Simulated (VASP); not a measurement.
Here is a VASP 6.6.1 calculation.

Contents of INCAR:

```
ALGO = Normal
EDIFF = 1E-6
ENCUT = 500
GGA = PS
GGA_COMPAT = False
ISIF = 2
ISMEAR = 0
LASPH = True
LCHARG = False
LREAL = False
LWAVE = False
NBANDS = 20
NELM = 120
PREC = Accurate
SIGMA = 0.05
```

File KPOINTS:

```
k-points
0
Gamma
  12 12 6
```

POSCAR

```
SnSe2
1.0
    3.8109987816      0.0000000000      0.0000000000
   -1.9054993908      3.3004217586      0.0000000000
    0.0000000000      0.0000000000      6.3517950000
Sn Se
1 2
Direct
    0.0000000000      0.0000000000      0.0000000000
    0.3333333333      0.6666666667      0.2500000000
    0.6666666667      0.3333333333      0.7500000000
```

Potentials or basis: VASP PAW PBE potentials, release 64 (Sn_d, Se).

Command:

```console
$ cat potpaw_PBE.64/Sn_d/POTCAR potpaw_PBE.64/Se/POTCAR > POTCAR
$ mpirun -np 1 vasp_std > vasp.out
```

Q: What does it give for the largest force?

A: 0.039 eV/Å.

Q: Predict the band gap on the k mesh.

A: 0.58 eV (least direct gap 1.11 eV).

Q: Predict the pressure.

A: 0.0 GPa.

Stress tensor (GPa, compression positive):
```
 0.09  0.00  0.00
 0.00  0.09  0.00
 0.00  0.00 -0.15
```

Caveat: the cell differs from its parent crystal (strain +0.0350 x Voigt [0, 0, 1, 0, 0, 0]); semilocal functionals underestimate gaps, and a narrow one can read as zero; the PAW data sets were made with another functional, which shifts forces and pressure a little; spin-orbit coupling is left out, which moves the levels of the heavy elements; this functional lacks dispersion, which binds layers or chains, so the pressure and a relaxed spacing across them are unreliable. A k mesh can miss the band edges.

The PBEsol single point behind this (3 atoms in its input) took 1.8 min of wall time on one MPI rank of Intel Xeon 8481C. The host was shared, so the time is rough.
